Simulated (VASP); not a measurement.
# Si5Cl (P4/mmm) in VASP: relaxation of cell and atoms with PBE

Aim: the relaxation of cell and atoms of Si5Cl with PBE.

Everything below comes from runs of VASP 6.6.1. Logs are shortened: lines on timing, memory, paths and dates and some standing lists are left out, and cuts for length are marked.

## (1) The cell of the first run

Symmetry: P4/mmm, No. 123, tetragonal system. Conventional cell: a = 3.218 Å, b = 3.218 Å, c = 12.400 Å, α = 90.00°, β = 90.00°, γ = 90.00°. Si (site symmetry 4mm) has 6 Si at 2.40 to 3.22 Å within 3.3 Å. Si (site symmetry 4mm) has 6 Si at 2.42 to 3.22 Å within 3.3 Å. Within 3.0 Å of Si (site symmetry 4/mmm) lie 4 Cl at 2.28 Å and 2 Si at 2.59 Å. Cl (site symmetry 4/mmm) has 4 Si at 2.28 Å within 3.0 Å.

The cell was generated, and may not be a known phase.

## (2) Relaxation of cell and atoms, PBE

The input, INCAR:

```
ALGO     = Normal         # electronic algorithm
EDIFF    = 1E-7           # SCF threshold, eV
EDIFFG   = -0.01          # ionic threshold
ENCUT    = 600            # plane-wave cutoff, eV
GGA      = PE             # functional
IBRION   = 2              # ionic algorithm
ISIF     = 3              # what is computed and relaxed
ISMEAR   = 0              # smearing method
LASPH    = T              # aspherical terms in the spheres
LCHARG   = F              # write CHGCAR
LREAL    = F              # projectors in reciprocal space
LWAVE    = F              # write WAVECAR
NELM     = 80             # most SCF steps
NSW      = 100            # ionic steps
PREC     = Accurate       # precision mode
SIGMA    = 0.1            # smearing width, eV
```

The input, KPOINTS:

```
k-points
0
Gamma
  12 12 4
```

The input, POSCAR:

```
Si5Cl
1.0
    3.2178281310      0.0000000000      0.0000000000
    0.0000000000      3.2178281310      0.0000000000
    0.0000000000      0.0000000000     12.4003953583
Si Cl
5 1
Direct
    0.0000000000      0.0000000000      0.9033745211
    0.0000000000      0.0000000000      0.0966254789
    0.0000000000      0.0000000000      0.7085729944
    0.0000000000      0.0000000000      0.2914270056
    0.0000000000      0.0000000000      0.5000000000
    0.5000000000      0.5000000000      0.5000000000
```

Potentials or basis: VASP PAW PBE potentials, release 64 (Si, Cl).

The run is started by

```
> cat potpaw_PBE.64/Si/POTCAR potpaw_PBE.64/Cl/POTCAR > POTCAR
> mpirun -np 1 vasp_std > vasp.out
```

OUTCAR:

```text
EDIFF = 1E-7
   EDIFFG = -0.01
   ENCUT = 600
   GGA = PE
   IBRION = 2
   ISIF = 3
   ISMEAR = 0
   LASPH = T
   LREAL = F
   NELM = 80
   NSW = 100
   PREC = Accurate

 ion  position               nearest neighbor table
   1  0.000  0.000  0.903-   2 2.40   3 2.42
   2  0.000  0.000  0.097-   1 2.40   4 2.42
   3  0.000  0.000  0.709-   1 2.42   5 2.59
   4  0.000  0.000  0.291-   2 2.42   5 2.59
   5  0.000  0.000  0.500-   6 2.28   6 2.28   6 2.28   6 2.28   3 2.59   4 2.59
   6  0.500  0.500  0.500-   5 2.28   5 2.28   5 2.28   5 2.28

  LATTYP: Found a simple tetragonal cell.
 ALAT       =     3.2178281310
 C/A-ratio  =     3.8536537234

  Lattice vectors:

 A1 = (   3.2178281310,   0.0000000000,   0.0000000000)
 A2 = (   0.0000000000,   3.2178281310,   0.0000000000)
 A3 = (   0.0000000000,   0.0000000000,  12.4003953583)

Analysis of symmetry for initial positions (statically):
=====================================================================
 Subroutine PRICEL returns:
 Original cell was already a primitive cell.

 Routine SETGRP: Setting up the symmetry group for a
 simple tetragonal supercell.

 Subroutine GETGRP returns: Found 16 space group operations
 (whereof 16 operations were pure point group operations)
 out of a pool of 16 trial point group operations.

The static configuration has the point symmetry D_4h.

Analysis of symmetry for dynamics (positions and initial velocities):
=====================================================================
 Subroutine PRICEL returns:
 Original cell was already a primitive cell.

 Routine SETGRP: Setting up the symmetry group for a
 simple tetragonal supercell.

 Subroutine GETGRP returns: Found 16 space group operations
 (whereof 16 operations were pure point group operations)
 out of a pool of 16 trial point group operations.

The dynamic configuration has the point symmetry D_4h.

 Subroutine INISYM returns: Found 16 space group operations
 (whereof 16 operations are pure point group operations),
 and found     1 'primitive' translations

----------------------------------------------------------------------------------------

                                     Primitive cell

  volume of cell :     128.3989

  direct lattice vectors                    reciprocal lattice vectors
     3.217828131  0.000000000  0.000000000     0.310768618  0.000000000  0.000000000
     0.000000000  3.217828131  0.000000000     0.000000000  0.310768618  0.000000000
     0.000000000  0.000000000 12.400395358     0.000000000  0.000000000  0.080642590

  length of vectors
     3.217828131  3.217828131 12.400395358     0.310768618  0.310768618  0.080642590

  position of ions in fractional coordinates (direct lattice)
     0.000000000  0.000000000  0.903374521
     0.000000000  0.000000000  0.096625479
     0.000000000  0.000000000  0.708572994
     0.000000000  0.000000000  0.291427006
     0.000000000  0.000000000  0.500000000
     0.500000000  0.500000000  0.500000000

  ion indices of the primitive-cell ions
   primitive index   ion index
                 1           1
                 2           2
                 3           3
                 4           4
                 5           5
                 6           6

----------------------------------------------------------------------------------------

 KPOINTS: k-points

Automatic generation of k-mesh.
 Grid dimensions read from file:
 generate k-points for:   12   12    4

 Generating k-lattice:

  Cartesian coordinates                     Fractional coordinates (reciprocal lattice)
     0.025897385  0.000000000  0.000000000     0.083333333  0.000000000  0.000000000
     0.000000000  0.025897385  0.000000000     0.000000000  0.083333333  0.000000000
     0.000000000  0.000000000  0.020160648     0.000000000  0.000000000  0.250000000

  Length of vectors
     0.025897385  0.025897385  0.020160648

  Shift w.r.t. Gamma in fractional coordinates (k-lattice)
     0.000000000  0.000000000  0.000000000

 Subroutine IBZKPT returns following result:
 ===========================================

 Found     84 irreducible k-points:

 Following reciprocal coordinates:
            Coordinates               Weight
  0.000000  0.000000  0.000000      1.000000
  0.083333  0.000000  0.000000      4.000000
  0.166667  0.000000  0.000000      4.000000
  0.250000  0.000000  0.000000      4.000000
  0.333333  0.000000  0.000000      4.000000
  0.416667  0.000000  0.000000      4.000000
[... 16 lines left out ...]
  0.333333  0.333333  0.000000      4.000000
  0.416667  0.333333  0.000000      8.000000
 [... further k-points ...]
   k-points           NKPTS =     84   k-points in BZ     NKDIM =     84   number of bands    NBANDS=     17
   number of dos      NEDOS =    301   number of ions     NIONS =      6
   total plane-waves  NPLWV =  78400
   dimension x,y,z NGX =    28 NGY =   28 NGZ =  100
   dimension x,y,z NGXF=    56 NGYF=   56 NGZF=  200
   ions per type =               5   1
   NGX,Y,Z   is equivalent  to a cutoff of  14.47, 14.47, 13.41 a.u.
   NGXF,Y,Z  is equivalent  to a cutoff of  28.93, 28.93, 26.81 a.u.
 SYSTEM =  unknown system
   PREC   = accura    normal or accurate (medium, high low for compatibility)
   ISTART =      0    job   : 0-new  1-cont  2-samecut
   ICHARG =      2    charge: 1-file 2-atom 10-const
   ISPIN  =      1    spin polarized calculation?
   LNONCOLLINEAR =      F non collinear calculations
   LSORBIT =      F    spin-orbit coupling
   LASPH  =      T    aspherical Exc in radial PAW
   ENCUT  =  600.0 eV  44.10 Ry    6.64 a.u.   6.43  6.43 24.77*2*pi/ulx,y,z
   NELM   =     80;   NELMIN=  2; NELMDL= -5     # of ELM steps
   EDIFF  = 0.1E-06   stopping-criterion for ELM
   LREAL  =      F    real-space projection
   EDIFFG = -.1E-01   stopping-criterion for IOM
   NSW    =    100    number of steps for IOM
   IBRION =      2    ionic relax: 0-MD 1-quasi-New 2-CG
   NFREE  =      1    steps in history (QN), initial steepest desc. (CG)
   ISIF   =      3    stress and relaxation
   ISYM   =      2    0-nonsym 1-usesym 2-fastsym
   POTIM  = 0.5000    time-step for ionic-motion
   TEBEG  =    0.0;   TEEND  =   0.0 temperature during run
   PSTRESS=    0.0 pullay stress
   NELECT =      27.0000    total number of electrons
   NUPDOWN=      -1.0000    fix difference up-down
   EMIN   =  10.00;   EMAX   =-10.00  energy-range for DOS
   EFERMI =   0.00;   METHOD = LEGACY
   ISMEAR =     0;   SIGMA  =   0.10  broadening in eV -4-tet -1-fermi 0-gaus
   EFERMI_NEDOS =   21; number of points for ismear=-14 and -15
   IALGO  =     38    algorithm
   IMIX   =      4    mixing-type and parameters
     AMIX     =   0.40;   BMIX     =  1.00
     AMIX_MAG =   1.60;   BMIX_MAG =  1.00
  volume/ion in A,a.u.               =      21.40       144.41
  Fermi-wavevector in a.u.,A,eV,Ry     =   0.973514  1.839675 12.894651  0.947730
  Thomas-Fermi vector in A             =   2.103900
   LORBIT       =      0    0 simple, 1 ext, 2 COOP (PROOUT), +10 PAW based schemes
   GGA     = PE    functional components
   LHFCALC =     F    Hartree Fock is set to
   AEXX    =    0.0000 exact exchange contribution
   IVDW    =     0    specifies the selected vdW correction
   LEPSILON=     F    determine dielectric tensor
   LRPA    =     F    only Hartree local field effects (RPA)
 conjugate gradient relaxation of ions
 non-spin polarized calculation
 Gauss-broadening in eV      SIGMA  =   0.10
  energy-cutoff  :      600.00
  volume of cell :      128.40
 maximum number of plane-waves:      4330
 NGX is ok and might be reduce to    28

--------------------------------------- Ionic step        1  -------------------------------------------

 number of electron      26.9999996 magnetization

 Free energy of the ion-electron system (eV)
  ---------------------------------------------------
  ext. energy  EPLUGINS =         0.00000000
  ---------------------------------------------------
  free energy    TOTEN  =       -22.97219605 eV

  energy without entropy =      -22.95817285  energy(sigma->0) =      -22.96518445

------------------------ aborting loop because EDIFF is reached ----------------------------------------

  FORCE on cell =-STRESS in cart. coord.  units (eV):
  Direction    XX          YY          ZZ          XY          YZ          ZX
  --------------------------------------------------------------------------------------
  -------------------------------------------------------------------------------------
  Total        0.6191661      0.6191661     -1.9930178      0.0000000      0.0000000     -0.0000000
  in kB        7.7260330      7.7260330    -24.8691268      0.0000000      0.0000000     -0.0000000
  external PRESSURE =      -3.1390203 kB  Pullay stress =       0.0000000 kB
[... 101 lines left out ...]
  FREE ENERGIE OF THE ION-ELECTRON SYSTEM (eV)
  ---------------------------------------------------
  free  energy   TOTEN  =       -22.9956481258 eV

  energy  without entropy=      -22.9828773159  energy(sigma->0) =      -22.98926272

[... ionic steps 4 to 7 ...]

--------------------------------------- Ionic step        8  -------------------------------------------

 number of electron      26.9999997 magnetization

------------------------ aborting loop because EDIFF is reached ----------------------------------------
[... 75 lines left out ...]
--------------------------------------- Ionic step       10  -------------------------------------------

 number of electron      26.9999997 magnetization

 Free energy of the ion-electron system (eV)
  ---------------------------------------------------
  ext. energy  EPLUGINS =         0.00000000
  ---------------------------------------------------
  free energy    TOTEN  =       -23.00256038 eV

  energy without entropy =      -22.99021335  energy(sigma->0) =      -22.99638686

 E-fermi :   5.3511     XC(G=0):  -9.3514

 val. band max:        5.3324202352   @ k =   0.3333   0.2500   0.0000
 cond. band min:       5.3881876239   @ k =   0.3333   0.3333   0.5000
 fundamental gap:      0.0557673887
 Fermi energy:         5.3510950313

 k-point     1 :       0.0000    0.0000    0.0000
  band No.  band energies     occupation
      1     -14.7741      2.00000
      2      -5.0820      2.00000
      3      -4.6423      2.00000
      4      -2.9995      2.00000
      5      -2.6409      2.00000
      6      -2.0168      2.00000
[... 457 lines left out ...]
      4      -2.6827      2.00000
      5      -1.9433      2.00000
      6      -1.1614      2.00000
[... 9 lines left out ...]
     16       5.3213      1.32628
     17       6.1788      0.00000

 [... further k-points ...]

------------------------ aborting loop because EDIFF is reached ----------------------------------------

  FORCE on cell =-STRESS in cart. coord.  units (eV):
  Direction    XX          YY          ZZ          XY          YZ          ZX
  --------------------------------------------------------------------------------------
  -------------------------------------------------------------------------------------
  Total        0.0088438      0.0088438      0.0034748      0.0000000      0.0000000     -0.0000000
  in kB        0.1092358      0.1092358      0.0429195      0.0000000      0.0000000     -0.0000000
  external PRESSURE =       0.0871304 kB  Pullay stress =       0.0000000 kB
[... 21 lines left out ...]
  FREE ENERGIE OF THE ION-ELECTRON SYSTEM (eV)
  ---------------------------------------------------
  free  energy   TOTEN  =       -23.0025603762 eV

  energy  without entropy=      -22.9902133523  energy(sigma->0) =      -22.99638686

 reached required accuracy - stopping structural energy minimisation
```

Wall time 21 min (1 thread of Intel Xeon 6975P-C, shared host); peak memory 0.4 GiB.

Results:

- Free energy: -23.0026 eV
- Relaxed volume: 21.62 Å³/atom
- Relaxed cell: a = 3.260 Å, b = 3.260 Å, c = 12.209 Å, α = 90.00°, β = 90.00°, γ = 90.00°
- Space group after relaxing (to 0.1 Å): P4/mmm (No. 123)
- Energy gained by relaxing: 5.1 meV/atom
- Ionic steps: 10
- Pressure after relaxing: 0.0 GPa
- Band gap on the k mesh: zero (an odd number of electrons rules out a gap without spin polarisation)

Forces on the atoms (eV/Å):
```
Si   0.000  0.000 -0.003
Si   0.000  0.000  0.003
Si   0.000  0.000  0.003
Si   0.000  0.000 -0.003
Si   0.000  0.000  0.000
Cl   0.000  0.000  0.000
```

The path:
```csv
step,energy change (eV),largest force (eV/Å),pressure (GPa),volume (Å³)
1,0.0000,0.1514,-0.31,128.40
2,-0.0232,0.0909,0.51,127.60
3,-0.0235,0.0987,0.61,127.52
4,-0.0284,0.0697,0.23,128.90
5,-0.0293,0.0705,0.01,129.76
6,-0.0300,0.0441,-0.07,129.87
7,-0.0301,0.0284,-0.11,129.94
8,-0.0303,0.0133,0.03,129.64
9,-0.0303,0.0137,0.02,129.66
10,-0.0304,0.0028,0.01,129.71
```

Final structure:
```
Si Cl
1.0
     3.25951    0.00000    0.00000
     0.00000    3.25951    0.00000
     0.00000    0.00000   12.20909
Si Cl
5 1
Direct
  0.00000 0.00000 0.90444
  0.00000 0.00000 0.09556
  0.00000 0.00000 0.71074
  0.00000 0.00000 0.28926
  0.00000 0.00000 0.50000
  0.50000 0.50000 0.50000
```

Caveat: an odd number of electrons without spin polarisation forces a metal; a magnetic or distorted state may lie lower.

The gap in the log of VASP goes by the Fermi energy; the results here count the filled bands.